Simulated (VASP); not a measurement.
# AlGaN2: single point with LDA

AlGaN2:

```
CELL_PARAMETERS angstrom
-3.14088 0.00000 0.00000
0.00000 -3.14088 0.00000
-1.04685 1.04685 8.84768
ATOMIC_POSITIONS crystal
Al 0.22821 0.77179 0.81545
Al 0.39486 0.60514 0.31545
Ga 0.81154 0.18846 0.56545
Ga 0.97819 0.02181 0.06545
N 0.18850 0.31150 0.93458
N 0.35515 0.14485 0.43458
N 0.76792 0.73208 0.69632
N 0.93457 0.56543 0.19632
```

This cell differs from its parent crystal: the part above a cut slid along it.

```
Program             : VASP 6.6.1
Task                : single point
Functional          : LDA
Potentials or basis : VASP PAW LDA potentials, release 64 (Al, Ga_d, N)
Cutoff              : 600 eV
k mesh              : 7 × 7 × 3
Occupations         : gaussian, width 0.05 eV
Spin                : no spin polarisation
```

```
Pressure               : 5.7 GPa
Largest force          : 7.163 eV/Å
Band gap on the k mesh : 0.84 eV (least direct gap 1.49 eV)
```

Forces in eV/Å, atoms in the order of the input:
```
Al  -0.672  0.516 -2.565
Al  -0.054 -0.173  0.540
Ga  -0.011 -0.034  0.117
Ga   1.798  2.474  6.477
N   -2.087 -1.778 -6.049
N    0.077 -0.047  0.013
N   -0.003  0.220 -0.268
N    0.951 -1.178  1.735
```

Stress tensor (GPa, compression positive):
```
 1.71  2.11  9.55
 2.11 -8.96 -3.63
 9.55 -3.63 24.41
```

Levels at points of the mesh, in eV from the valence-band top:
```csv
k point,band 22,band 23,band 24,band 25,band 26,band 27,band 28,band 29,band 30,band 31
"(0.00, 0.00, 0.00)",-1.51,-0.93,-0.82,-0.44,-0.31,1.26,3.31,3.99,4.58,7.10
```

Wall time 7.3 min on 1 thread of Oxide Virtual Turin-like Processor (shared host), peak memory 0.32 GiB.

Caveat: the cell differs from its parent crystal (the part above a cut slid along it); the stress differs along the axes, from -9 to 24 GPa; forces of over 1 eV/Å act on the atoms, so gaps and moduli don't describe the material at rest. A k mesh can miss the band edges.
